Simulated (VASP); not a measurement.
Crystal: Te.

```xyz
3
Lattice="4.4540 0.0000 0.0000 -2.2270 3.8573 0.0000 0.0000 0.0000 5.9240" Properties=species:S:1:pos:R:3 pbc="T T T"
Te    1.6279    2.8197    0.0000
Te   -0.5991    1.0376    3.9493
Te    1.1981    0.0000    1.9747
```

```yaml
Program: VASP 6.6.1
Task: relaxation of cell and atoms
Functional: PBE
Dispersion: D3(BJ)
Potentials_or_basis: VASP PAW PBE potentials, release 64 (Te)
Cutoff: 600 eV
k_mesh: 7 × 7 × 5
Occupations: fermi-dirac, width 0.05 eV
Spin: no spin polarisation
```

At the start: pressure -0.7 GPa; volume 33.93 Å³/atom.

Problem. How do energy, volume and symmetry change on relaxing?

Solution. Over 11 steps the energy falls by 11.8 meV/atom and the volume is 32.11 Å³/atom (-5.3 %); space group P3_121 (No. 152, to 0.1 Å) before and after.

The path:
| step | energy change (eV) | largest force (eV/Å) | pressure (GPa) | volume (Å³) |
| --- | --- | --- | --- | --- |
| 1 | 0.0000 | 0.1637 | -0.72 | 101.78 |
| 2 | -0.0103 | 0.2273 | 0.11 | 99.53 |
| 3 | -0.0116 | 0.2591 | 0.58 | 98.39 |
| 4 | -0.0182 | 0.2195 | 0.52 | 97.97 |
| 5 | -0.0312 | 0.1143 | 0.38 | 96.71 |
| 6 | -0.0279 | 0.0450 | 0.43 | 94.15 |
| 7 | -0.0344 | 0.0413 | 0.36 | 95.62 |
| 8 | -0.0351 | 0.0108 | -0.11 | 96.52 |
| 9 | -0.0351 | 0.0172 | -0.01 | 96.33 |
| 10 | -0.0352 | 0.0151 | -0.01 | 96.33 |
| 11 | -0.0354 | 0.0089 | 0.01 | 96.33 |

Final structure:
```
Te
1.0
     4.31757    0.00000    0.00000
    -2.15879    3.73913    0.00000
     0.00000    0.00000    5.96721
Te
3
Direct
  0.71539 0.71539 0.00000
  0.00000 0.28461 0.66667
  0.28461 0.00000 0.33333
```

Time and hardware: the PBE+D3(BJ) cell relaxation behind this (3 atoms in its input) took 2.5 min of wall time on one MPI rank of Intel Xeon Platinum 8488C (Sapphire Rapids). Launch command: `mpirun -np 1 vasp_std > vasp.out`. The host was shared with other jobs.
